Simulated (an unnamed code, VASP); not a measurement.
**One calculation of Cu, two programs**

The input INCAR:

```
PREC = Accurate
ENCUT = 600
EDIFF = 1E-7
ISMEAR = 0
SIGMA = 0.1
LREAL = F
LASPH = T
NELM = 120
ALGO = Normal
ISIF = 3
LWAVE = F
LCHARG = F
GGA = PE
IBRION = 2
NSW = 80
EDIFFG = -0.05
GGA_COMPAT = F
NELMIN = 4
```

The input KPOINTS:

```
Automatic mesh
0
Gamma
  8 8 8
```

POSCAR

```
Cu
1.0
    0.0000000000      2.0375236776      2.0375236776
    2.0375236776      0.0000000000      2.0375236776
    2.0375236776      2.0375236776      0.0000000000
Cu
1
Direct
    0.0000000000      0.0000000000      0.0000000000
```

Input for the unnamed code:

```yaml
crystal:
  lattice:
    - [0.0, 2.0375236776, 2.0375236776]
    - [2.0375236776, 0.0, 2.0375236776]
    - [2.0375236776, 2.0375236776, 0.0]
  atoms:
    - { symbol: Cu, position: [0.0, 0.0, 0.0] }
basis:
  ecutwfc: 420
kpoints:
  mp_grid: { grid: [8, 8, 8] }
hamiltonian:
  xc: pbe
scf:
  occupations: { method: gaussian, width: 0.1 }
output:
  forces: true
  stress: true
  eigenvalues: true
relax:
  adjacent_minimum: "off"
  f_tol: 0.05
  max_steps: 60
  cell: { stress_tol: 0.5 }
```

Alike in both runs: task relaxation of cell and atoms; functional PBE; k mesh 8 × 8 × 8; occupations gaussian, width 0.1 eV; no spin polarisation.

|  | VASP | unnamed code |
| --- | --- | --- |
| version | VASP 6.6.1 | unnamed code |
| potentials or method | VASP PAW PBE potentials, release 64 (Cu) | scalar-relativistic, plane waves, PAW |
| plane-wave cutoff (eV) | 600 | 420 |
| valence electrons in the cell | 11 | 19 |

|  | VASP | unnamed code | unnamed code less VASP |
| --- | --- | --- | --- |
| gap on the k mesh at the Fermi level, each at its own relaxed structure (eV) | none | none | - |
| relaxed volume (Å³/atom) | 12.09 | 12.02 | -0.068 |
| relaxed length of the cell vector where the two differ most in proportion (Å) | 2.576 | 2.571 | -0.0049 |

A gap of «none» marks a metal or a gap that the smearing closes. VASP's potentials hold 11 valence electrons a cell and the unnamed code's 19, so a difference there can come from the potentials and not from the codes.

Noted on VASP's run: the volume moved by over 15 %.

Cost of the runs:

- unnamed code: 2.9 s of wall time on 1 thread of an Intel Xeon Platinum 8488C (Sapphire Rapids), started by `dft run input.yaml --threads 1 --pin off --max-ram 2560MiB --backend cpu --events-out ev --progress --plain --runs-dir out`.

Each run was timed once on a host shared with other jobs, which can slow it. The unnamed code's time covers its whole relaxation, of 6 steps. The unnamed code was a development build.
